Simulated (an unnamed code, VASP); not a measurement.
## Two plane-wave programs on C

```
CELL_PARAMETERS angstrom
1.28640 0.00000 0.00000
0.00000 3.18258 0.00000
0.00000 0.00000 3.25639
ATOMIC_POSITIONS crystal
C 0.00000 0.50000 0.00000
```

Alike in both runs: task relaxation of cell and atoms; functional PBE; k mesh 42 × 18 × 18; occupations gaussian, width 0.1 eV; no spin polarisation.

```csv
,VASP,unnamed code
version,VASP 6.6.1,unnamed code
potentials or method,"VASP PAW PBE potentials, release 64 (C), cutoff 600 eV","scalar-relativistic, plane waves, PAW"
valence electrons in the cell,4,4
```

```tsv
	VASP	unnamed code	unnamed code less VASP
gap on the k mesh at the Fermi level, each at its own relaxed structure (eV)	none	none	-
relaxed volume (Å³/atom)	19.05	23.40	+4.356
relaxed cell length with the largest relative difference (Å)	3.838	4.268	+0.4295
```

A gap of «none» marks a metal or a gap that the smearing closes. One of these differences is far larger than is usual between the two programs; its cause wasn't traced. The unnamed code's warnings: xc potential rough in thin density.

Noted on VASP's run: the volume moved by over 15 %.

Time and hardware:

|  | VASP | unnamed code |
| --- | --- | --- |
| wall time | not given | 19 min |
| run on | 1 core | 1 thread |
| processor | AMD EPYC 7R13 (Zen 3) | Intel Xeon at 2.5 GHz (Skylake/Cascade Lake) |
| launch command | `mpirun -np 1 vasp_std > vasp.out` | `dft run input.yaml --threads 1 --pin off --max-ram 2560MiB --backend cpu --events-out ev --progress --plain --runs-dir out` |

Each time is that of a single run on a host shared with other jobs, which can slow it. The unnamed code's time covers its whole relaxation, of 27 steps. The unnamed code was a development build. These times show the scale of the cost.
